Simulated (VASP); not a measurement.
# Ge2F3 (P6/mmm) in VASP: notebook

The runs below take Ge2F3 through single point, relaxation of cell and atoms, with PBE.

All numbers are computed with VASP 6.6.1; they aren't measurements. Logs are shortened: lines on timing, memory, paths and dates and some standing lists are left out, and cuts for length are marked.

**1. The cell of the first run**

The structure is hexagonal, space group P6/mmm (No. 191). Conventional cell: a = 4.571 Å, b = 4.571 Å, c = 4.218 Å, α = 90.00°, β = 90.00°, γ = 120.00°. Within 2.6 Å of Ge (site symmetry 6mm) lie 2 Ge at 1.99 to 2.23 Å and 6 F at 2.49 Å. Within 3.0 Å of F (site symmetry mmm) lie 4 F at 2.29 Å and 4 Ge at 2.49 Å.

The cell was generated, and may not be a known phase.

**2. Single point, PBE**

Contents of INCAR:

```
SYSTEM = Ge2F3
ALGO     = Normal         ! electronic algorithm
EDIFF    = 1E-6           ! SCF threshold, eV
ENCUT    = 520            ! plane-wave cutoff, eV
GGA      = PE             ! functional
ISIF     = 2              ! what is computed and relaxed
ISMEAR   = 0              ! smearing method
LASPH    = .TRUE.         ! aspherical terms in the spheres
LCHARG   = .TRUE.         ! write CHGCAR
LELF     = .TRUE.         ! ELF
LREAL    = .FALSE.        ! projectors in reciprocal space
LVHAR    = .TRUE.       
LWAVE    = .FALSE.        ! write WAVECAR
NBANDS   = 32             ! bands
NELM     = 80             ! most SCF steps
PREC     = Accurate       ! precision mode
SIGMA    = 0.1            ! smearing width, eV
```

Contents of KPOINTS:

```
k-points
0
G
  6 6 4
  0 0 0
```

Contents of POSCAR:

```
Ge2F3
1.0
    4.5706564100      0.0000000000      0.0000000000
   -2.2853282000      3.9583045600      0.0000000000
    0.0000000000      0.0000000000      4.2183866400
Ge F
2 3
Direct
    0.0000000000      0.0000000000      0.7643419800
    0.0000000000      0.0000000000      0.2356580200
    0.5000000000      0.0000000000      0.0000000000
    0.0000000000      0.5000000000      0.0000000000
    0.5000000000      0.5000000000      0.0000000000
```

Potentials or basis: VASP PAW PBE potentials, release 64 (Ge_d, F).

The run is started by

```
> cat potpaw_PBE.64/Ge_d/POTCAR potpaw_PBE.64/F/POTCAR > POTCAR
> mpirun -np 1 vasp_std > vasp.out
```

OUTCAR:

```text
SYSTEM = Ge2F3
   EDIFF = 1E-6
   ENCUT = 520
   GGA = PE
   ISIF = 2
   ISMEAR = 0
   LASPH = .TRUE.
   LREAL = .FALSE.
   NELM = 80
   PREC = Accurate

 ion  position               nearest neighbor table
   1  0.000  0.000  0.764-   2 1.99   2 2.23
   2  0.000  0.000  0.236-   1 1.99   1 2.23
   3  0.500  0.000  0.000-
   4  0.000  0.500  0.000-
   5  0.500  0.500  0.000-

  LATTYP: Found a hexagonal cell.
 ALAT       =     4.5706564100
 C/A-ratio  =     0.9229279696

  Lattice vectors:

 A1 = (   4.5706564100,   0.0000000000,   0.0000000000)
 A2 = (  -2.2853282000,   3.9583045600,   0.0000000000)
 A3 = (   0.0000000000,   0.0000000000,   4.2183866400)

Analysis of symmetry for initial positions (statically):
=====================================================================
 Subroutine PRICEL returns:
 Original cell was already a primitive cell.

 Routine SETGRP: Setting up the symmetry group for a
 hexagonal supercell.

 Subroutine GETGRP returns: Found 24 space group operations
 (whereof 24 operations were pure point group operations)
 out of a pool of 24 trial point group operations.

The static configuration has the point symmetry D_6h.

Analysis of symmetry for dynamics (positions and initial velocities):
=====================================================================
 Subroutine PRICEL returns:
 Original cell was already a primitive cell.

 Routine SETGRP: Setting up the symmetry group for a
 hexagonal supercell.

 Subroutine GETGRP returns: Found 24 space group operations
 (whereof 24 operations were pure point group operations)
 out of a pool of 24 trial point group operations.

The dynamic configuration has the point symmetry D_6h.

 Subroutine INISYM returns: Found 24 space group operations
 (whereof 24 operations are pure point group operations),
 and found     1 'primitive' translations

----------------------------------------------------------------------------------------

                                     Primitive cell

  volume of cell :      76.3193

  direct lattice vectors                    reciprocal lattice vectors
     4.570656410  0.000000000  0.000000000     0.218786955  0.126316707  0.000000000
    -2.285328200  3.958304560  0.000000000     0.000000000  0.252633415  0.000000000
     0.000000000  0.000000000  4.218386640     0.000000000  0.000000000  0.237057455

  length of vectors
     4.570656410  4.570656405  4.218386640     0.252633415  0.252633415  0.237057455

  position of ions in fractional coordinates (direct lattice)
     0.000000000  0.000000000  0.764341980
     0.000000000  0.000000000  0.235658020
     0.500000000  0.000000000  0.000000000
     0.000000000  0.500000000  0.000000000
     0.500000000  0.500000000  0.000000000

  ion indices of the primitive-cell ions
   primitive index   ion index
                 1           1
                 2           2
                 3           3
                 4           4
                 5           5

----------------------------------------------------------------------------------------

 KPOINTS: k-points

Automatic generation of k-mesh.
 Grid dimensions read from file:
 generate k-points for:    6    6    4

 Generating k-lattice:

  Cartesian coordinates                     Fractional coordinates (reciprocal lattice)
     0.036464493  0.021052785  0.000000000     0.166666667  0.000000000  0.000000000
     0.000000000  0.042105569  0.000000000     0.000000000  0.166666667  0.000000000
     0.000000000  0.000000000  0.059264364     0.000000000  0.000000000  0.250000000

  Length of vectors
     0.042105569  0.042105569  0.059264364

  Shift w.r.t. Gamma in fractional coordinates (k-lattice)
     0.000000000  0.000000000  0.000000000

 Subroutine IBZKPT returns following result:
 ===========================================

 Found     21 irreducible k-points:

 Following reciprocal coordinates:
            Coordinates               Weight
  0.000000  0.000000  0.000000      1.000000
  0.166667 -0.000000  0.000000      6.000000
  0.333333 -0.000000  0.000000      6.000000
  0.500000  0.000000  0.000000      3.000000
  0.166667  0.166667  0.000000      6.000000
  0.333333  0.166667  0.000000     12.000000
[... 13 lines left out ...]
  0.333333  0.166667  0.500000     12.000000
  0.333333  0.333333  0.500000      2.000000
   k-points           NKPTS =     21   k-points in BZ     NKDIM =     21   number of bands    NBANDS=     32
   number of dos      NEDOS =    301   number of ions     NIONS =      5
   total plane-waves  NPLWV =  41472
   dimension x,y,z NGX =    36 NGY =   36 NGZ =   32
   dimension x,y,z NGXF=    72 NGYF=   72 NGZF=   64
   ions per type =               2   3
   NGX,Y,Z   is equivalent  to a cutoff of  13.09, 13.09, 12.61 a.u.
   NGXF,Y,Z  is equivalent  to a cutoff of  26.19, 26.19, 25.22 a.u.
 SYSTEM =  Ge2F3
   PREC   = accura    normal or accurate (medium, high low for compatibility)
   ISTART =      0    job   : 0-new  1-cont  2-samecut
   ICHARG =      2    charge: 1-file 2-atom 10-const
   ISPIN  =      1    spin polarized calculation?
   LNONCOLLINEAR =      F non collinear calculations
   LSORBIT =      F    spin-orbit coupling
   LASPH  =      T    aspherical Exc in radial PAW
   ENCUT  =  520.0 eV  38.22 Ry    6.18 a.u.   8.50  8.50  7.84*2*pi/ulx,y,z
   NELM   =     80;   NELMIN=  2; NELMDL= -5     # of ELM steps
   EDIFF  = 0.1E-05   stopping-criterion for ELM
   LREAL  =      F    real-space projection
   EDIFFG = 0.1E-04   stopping-criterion for IOM
   NSW    =      0    number of steps for IOM
   IBRION =     -1    ionic relax: 0-MD 1-quasi-New 2-CG
   NFREE  =      0    steps in history (QN), initial steepest desc. (CG)
   ISIF   =      2    stress and relaxation
   ISYM   =      2    0-nonsym 1-usesym 2-fastsym
   POTIM  = 0.5000    time-step for ionic-motion
   TEBEG  =    0.0;   TEEND  =   0.0 temperature during run
   PSTRESS=    0.0 pullay stress
   NELECT =      49.0000    total number of electrons
   NUPDOWN=      -1.0000    fix difference up-down
   EMIN   =  10.00;   EMAX   =-10.00  energy-range for DOS
   EFERMI =   0.00;   METHOD = LEGACY
   ISMEAR =     0;   SIGMA  =   0.10  broadening in eV -4-tet -1-fermi 0-gaus
   EFERMI_NEDOS =   21; number of points for ismear=-14 and -15
   IALGO  =     38    algorithm
   IMIX   =      4    mixing-type and parameters
     AMIX     =   0.40;   BMIX     =  1.00
     AMIX_MAG =   1.60;   BMIX_MAG =  1.00
  volume/ion in A,a.u.               =      15.26       103.01
  Fermi-wavevector in a.u.,A,eV,Ry     =   1.412306  2.668871 27.138292  1.994608
  Thomas-Fermi vector in A             =   2.534068
   LORBIT       =      0    0 simple, 1 ext, 2 COOP (PROOUT), +10 PAW based schemes
   GGA     = PE    functional components
   LHFCALC =     F    Hartree Fock is set to
   AEXX    =    0.0000 exact exchange contribution
   IVDW    =     0    specifies the selected vdW correction
   LEPSILON=     F    determine dielectric tensor
   LRPA    =     F    only Hartree local field effects (RPA)
 non-spin polarized calculation
 Gauss-broadening in eV      SIGMA  =   0.10
  energy-cutoff  :      520.00
  volume of cell :       76.32
 maximum number of plane-waves:      2085
 NGX is ok and might be reduce to    36

 number of electron      49.0000003 magnetization

 Free energy of the ion-electron system (eV)
  ---------------------------------------------------
  ext. energy  EPLUGINS =         0.00000000
  ---------------------------------------------------
  free energy    TOTEN  =       -15.63136746 eV

  energy without entropy =      -15.62431118  energy(sigma->0) =      -15.62783932

 E-fermi :   2.5916     XC(G=0):  -9.5475

 val. band max:        2.4466696111   @ k =   0.0000   0.0000   0.0000
 cond. band min:       2.6486489396   @ k =   0.3333   0.1667   0.2500
 fundamental gap:      0.2019793284
 Fermi energy:         2.5916232900

 k-point     1 :       0.0000    0.0000    0.0000
  band No.  band energies     occupation
      1     -24.2626      2.00000
      2     -23.7082      2.00000
      3     -23.7082      2.00000
      4     -23.4211      2.00000
      5     -23.4211      2.00000
      6     -23.3258      2.00000
[... 24 lines left out ...]
     31      11.8294      0.00000
     32      11.8294      0.00000

 k-point     2 :       0.1667   -0.0000    0.0000
  band No.  band energies     occupation
      1     -24.2626      2.00000
      2     -23.7105      2.00000
      3     -23.7089      2.00000
      4     -23.4206      2.00000
      5     -23.4186      2.00000
      6     -23.3258      2.00000
[... 24 lines left out ...]
     31      11.4155      0.00000
     32      12.4116      0.00000

 k-point     3 :       0.3333   -0.0000    0.0000
  band No.  band energies     occupation
      1     -24.2625      2.00000
      2     -23.7149      2.00000
      3     -23.7101      2.00000
      4     -23.4196      2.00000
      5     -23.4136      2.00000
      6     -23.3257      2.00000
[... 24 lines left out ...]
     31      10.6737      0.00000
     32      13.1663      0.00000

 k-point     4 :       0.5000    0.0000    0.0000
  band No.  band energies     occupation
      1     -24.2624      2.00000
      2     -23.7171      2.00000
      3     -23.7107      2.00000
      4     -23.4192      2.00000
      5     -23.4111      2.00000
      6     -23.3257      2.00000
[... 549 lines left out ...]
     31      11.4659      0.00000
     32      11.6123      0.00000

 k-point    20 :       0.3333    0.1667    0.5000
  band No.  band energies     occupation
      1     -23.7924      2.00000
      2     -23.5344      2.00000
      3     -23.5293      2.00000
      4     -23.3936      2.00000
      5     -23.3886      2.00000
      6     -23.3495      2.00000
[... 24 lines left out ...]
     31      11.0290      0.00000
     32      12.6870      0.00000

 k-point    21 :       0.3333    0.3333    0.5000
  band No.  band energies     occupation
      1     -23.7923      2.00000
      2     -23.5328      2.00000
      3     -23.5328      2.00000
      4     -23.3903      2.00000
      5     -23.3903      2.00000
      6     -23.3491      2.00000
[... 24 lines left out ...]
     31      11.9334      0.00000
     32      11.9334      0.00000

------------------------ aborting loop because EDIFF is reached ----------------------------------------

  FORCE on cell =-STRESS in cart. coord.  units (eV):
  Direction    XX          YY          ZZ          XY          YZ          ZX
  --------------------------------------------------------------------------------------
  -------------------------------------------------------------------------------------
  Total        1.9302216      1.9302216     22.5699595      0.0000000      0.0000000     -0.0000000
  in kB       40.5213214     40.5213213    473.8132457      0.0000001      0.0000000     -0.0000000
  external PRESSURE =     184.9519628 kB  Pullay stress =       0.0000000 kB

 VOLUME and BASIS-vectors are now :
 -----------------------------------------------------------------------------
  energy-cutoff  :      520.00
  volume of cell :       76.32
      direct lattice vectors                 reciprocal lattice vectors
     4.570656410  0.000000000  0.000000000     0.218786955  0.126316707  0.000000000
    -2.285328200  3.958304560  0.000000000     0.000000000  0.252633415  0.000000000
     0.000000000  0.000000000  4.218386640     0.000000000  0.000000000  0.237057455

 POSITION                                       TOTAL-FORCE (eV/Angst)
 -----------------------------------------------------------------------------------
      0.00000      0.00000      3.22429         0.000000      0.000000     -3.409400
      0.00000      0.00000      0.99410         0.000000     -0.000000      3.409400
      2.28533      0.00000      0.00000        -0.000000      0.000000      0.000000
     -1.14266      1.97915      0.00000        -0.000000      0.000000      0.000000
      1.14266      1.97915      0.00000        -0.000000      0.000000      0.000000
 -----------------------------------------------------------------------------------
    total drift:                               -0.000000      0.000000     -0.000000

  FREE ENERGIE OF THE ION-ELECTRON SYSTEM (eV)
  ---------------------------------------------------
  free  energy   TOTEN  =       -15.6313674594 eV

  energy  without entropy=      -15.6243111778  energy(sigma->0) =      -15.62783932
```

It took 23 s on 1 thread of AMD EPYC 9R45 (Zen 5), shared host; peak memory 0.17 GiB.

Results:

```
Free energy            : -15.6314 eV
Pressure               : 18.5 GPa
Largest force          : 3.409 eV/Å
Band gap on the k mesh : zero (an odd number of electrons rules out a gap without spin polarisation)
```

Forces in eV/Å, atoms in the order of the input:
```
Ge   0.000  0.000 -3.409
Ge   0.000  0.000  3.409
F    0.000  0.000  0.000
F    0.000  0.000  0.000
F    0.000  0.000  0.000
```

Stress tensor (GPa, compression positive):
```
 4.05  0.00  0.00
 0.00  4.05  0.00
 0.00  0.00 47.38
```

Caveat: the k points lie up to 0.37 Å⁻¹ apart, too coarse for converged energies and pressures of a metal; an odd number of electrons without spin polarisation forces a metal; a magnetic or distorted state may lie lower.

**3. Relaxation of cell and atoms, PBE**

Contents of INCAR:

```
SYSTEM = Ge2F3
PREC = Accurate ; ENCUT = 600
EDIFF = 1E-7 ; ISMEAR = 0
SIGMA = 0.1 ; LREAL = .FALSE.
LASPH = .TRUE. ; NELM = 60
ALGO = Normal ; ISIF = 3
LWAVE = .FALSE. ; LCHARG = .FALSE.
GGA = PE ; IBRION = 2
NSW = 90 ; EDIFFG = -0.04
```

Contents of KPOINTS:

```
Automatic mesh
0
G
  6 6 4
  0 0 0
```

POSCAR is that of step 2.

Potentials or basis: VASP PAW PBE potentials, release 64 (Ge_d, F).

The run is started by

```
> cat potpaw_PBE.64/Ge_d/POTCAR potpaw_PBE.64/F/POTCAR > POTCAR
> mpirun -np 1 vasp_std > vasp.out
```

It took 5.3 min on 1 thread of AMD EPYC 9R45 (Zen 5), shared host; peak memory 0.23 GiB.

It converged, with:

| Item | Value |
| --- | --- |
| Free energy | -17.3750 eV |
| Relaxed volume | 19.64 Å³/atom |
| Relaxed cell | a = 4.625 Å, b = 4.625 Å, c = 5.301 Å, α = 90.00°, β = 90.00°, γ = 120.00° |
| Space group after relaxing (to 0.1 Å) | P6/mmm (No. 191) |
| Energy gained by relaxing | 348.0 meV/atom |
| Ionic steps | 13 |
| Pressure after relaxing | -0.1 GPa |
| Largest force after relaxing | 0.033 eV/Å |
| Band gap on the k mesh | zero (an odd number of electrons rules out a gap without spin polarisation) |

Forces in eV/Å, atoms in the order of the input:
```
Ge   0.000  0.000  0.033
Ge   0.000  0.000 -0.033
F    0.000  0.000  0.000
F    0.000  0.000  0.000
F    0.000  0.000  0.000
```

Stress tensor (GPa, compression positive):
```
-0.02  0.00  0.00
 0.00 -0.02  0.00
 0.00  0.00 -0.28
```

The path:
```csv
step,energy change (eV),largest force (eV/Å),pressure (GPa),volume (Å³)
1,0.0000,3.4086,18.48,76.32
2,0.1115,5.6586,-1.88,96.42
3,-0.7732,4.7858,5.18,83.91
4,-1.6893,0.9586,-1.15,98.80
5,-1.7013,0.8171,-1.70,100.24
6,-1.7027,0.7768,-1.88,100.71
7,-1.7107,0.6427,1.14,96.53
8,-1.7277,0.0508,-0.28,98.37
9,-1.7369,0.1020,0.06,97.67
10,-1.7382,0.1295,0.28,97.28
11,-1.7395,0.0254,0.25,97.60
12,-1.7396,0.0570,0.24,97.66
13,-1.7398,0.0329,-0.10,98.21
```

Final structure:
```cif
data_structure
_symmetry_space_group_name_H-M 'P 1'
_symmetry_Int_Tables_number 1
_cell_length_a 4.6252
_cell_length_b 4.6252
_cell_length_c 5.3009
_cell_angle_alpha 90.000
_cell_angle_beta 90.000
_cell_angle_gamma 120.000
_cell_volume 98.21
loop_
_atom_site_label
_atom_site_type_symbol
_atom_site_fract_x
_atom_site_fract_y
_atom_site_fract_z
_atom_site_occupancy
Ge1 Ge 0.00000 0.00000 0.78316 1
Ge2 Ge 0.00000 0.00000 0.21684 1
F1 F 0.50000 0.00000 0.00000 1
F2 F 0.00000 0.50000 0.00000 1
F3 F 0.50000 0.50000 0.00000 1
```

Levels at points of the mesh, in eV from the Fermi level:
```
           k point  band 23  band 24  band 25  band 26  band 27  band 28
(0.00, 0.00, 0.00)    -1.31    -0.03    -0.03     2.80     2.80     3.76
(0.50, 0.00, 0.00)    -1.99    -0.84    -0.16     0.08     2.17     4.16
(0.00, 0.00, 0.50)    -0.02    -0.02     1.48     2.20     2.20     4.11
(0.50, 0.00, 0.50)    -1.90    -0.16     1.49     2.01     2.04     2.42
```

Caveat: the k points lie up to 0.30 Å⁻¹ apart in the final cell, too coarse for converged energies and pressures of a metal; the volume moved by over 15 % at a fixed basis, so the end points are rough; an odd number of electrons without spin polarisation forces a metal; a magnetic or distorted state may lie lower.

**4. Single point, PBE**

This run uses another cell than the first one, of 20.35 Å³/atom.

Contents of INCAR:

```
SYSTEM = Ge2F3
PREC = Accurate ; ENCUT = 520
EDIFF = 1E-6 ; ISMEAR = 0
SIGMA = 0.1 ; LREAL = .False.
LASPH = .True. ; NELM = 80
ALGO = Normal ; ISIF = 2
LWAVE = .False. ; LCHARG = .False.
GGA = PE ; NBANDS = 32
```

Contents of KPOINTS:

```
regular mesh
0
Gamma
  12 12 8
  0 0 0
```

Contents of POSCAR:

```
Ge2F3
1.0
    4.6468463769      0.0000000000      0.0000000000
   -2.3234231885      4.0242870099      0.0000000000
    0.0000000000      0.0000000000      5.4423923174
Ge F
2 3
Direct
    0.0000000000      0.0000000000      0.7877540977
    0.0000000000      0.0000000000      0.2122459023
    0.5000000000      0.0000000000      0.0000000000
    0.0000000000      0.5000000000      0.0000000000
    0.5000000000      0.5000000000      0.0000000000
```

The run is started by

```
> cat potpaw_PBE.64/Ge_d/POTCAR potpaw_PBE.64/F/POTCAR > POTCAR
> mpirun -np 1 vasp_std > vasp.out
```

Run time: 2.6 min. Hardware: 1 thread of AMD EPYC 9R45 (Zen 5), shared host; peak memory 0.35 GiB.

The run converged. Its results:

```yaml
Free_energy: -17.5921 eV
Pressure: -0.2 GPa
Largest_force: 0.004 eV/Å
Band_gap_on_the_k_mesh: zero (an odd number of electrons rules out a gap without spin polarisation)
```

Forces on the atoms (eV/Å):
```
Ge   0.000  0.000 -0.004
Ge   0.000  0.000  0.004
F    0.000  0.000  0.000
F    0.000  0.000  0.000
F    0.000  0.000  0.000
```

Levels at points of the mesh, in eV from the Fermi level:
| k point | band 23 | band 24 | band 25 | band 26 | band 27 | band 28 |
| --- | --- | --- | --- | --- | --- | --- |
| (0.00, 0.00, 0.00) | -1.26 | -0.01 | -0.01 | 2.88 | 2.88 | 3.62 |
| (0.50, 0.00, 0.00) | -1.94 | -0.79 | -0.13 | 0.18 | 2.25 | 4.00 |
| (0.00, 0.00, 0.50) | -0.01 | -0.01 | 1.12 | 2.31 | 2.31 | 3.98 |
| (0.50, 0.00, 0.50) | -1.90 | -0.13 | 1.40 | 1.67 | 2.12 | 2.52 |

Caveat: an odd number of electrons without spin polarisation forces a metal; a magnetic or distorted state may lie lower.

**5. The runs side by side**

```tsv
task	cell	k mesh	cutoff (eV)	gap on the mesh (eV)	pressure (GPa)	largest force (eV/Å)
single point	a = 4.571, b = 4.571, c = 4.218 Å, angles 90.0, 90.0, 120.0°, 5 atoms, atomic positions A	6 × 6 × 4	520	none	18.5	3.41
relaxation of cell and atoms	relaxed from a = 4.571, b = 4.571, c = 4.218 Å, angles 90.0, 90.0, 120.0°, 5 atoms, atomic positions A	6 × 6 × 4	600	none	-0.1	0.03
single point	a = 4.647, b = 4.647, c = 5.442 Å, angles 90.0, 90.0, 120.0°, 5 atoms, atomic positions B	12 × 12 × 8	520	none	-0.2	-
```

Alike in all rows: level PBE; potentials or basis VASP PAW PBE potentials, release 64 (Ge_d, F); no spin polarisation; smearing gaussian 0.1 eV.

Caveats: some runs use coarse meshes; an odd number of electrons without spin polarisation forces a metal; a magnetic or distorted state may lie lower; the volume moved by over 15 % at a fixed basis, so the end points are rough (at least some runs).

Total energies depend on the potentials used, so only differences within one code and one set of settings carry meaning.

The gap in the log of VASP goes by the Fermi energy; the results here count the filled bands.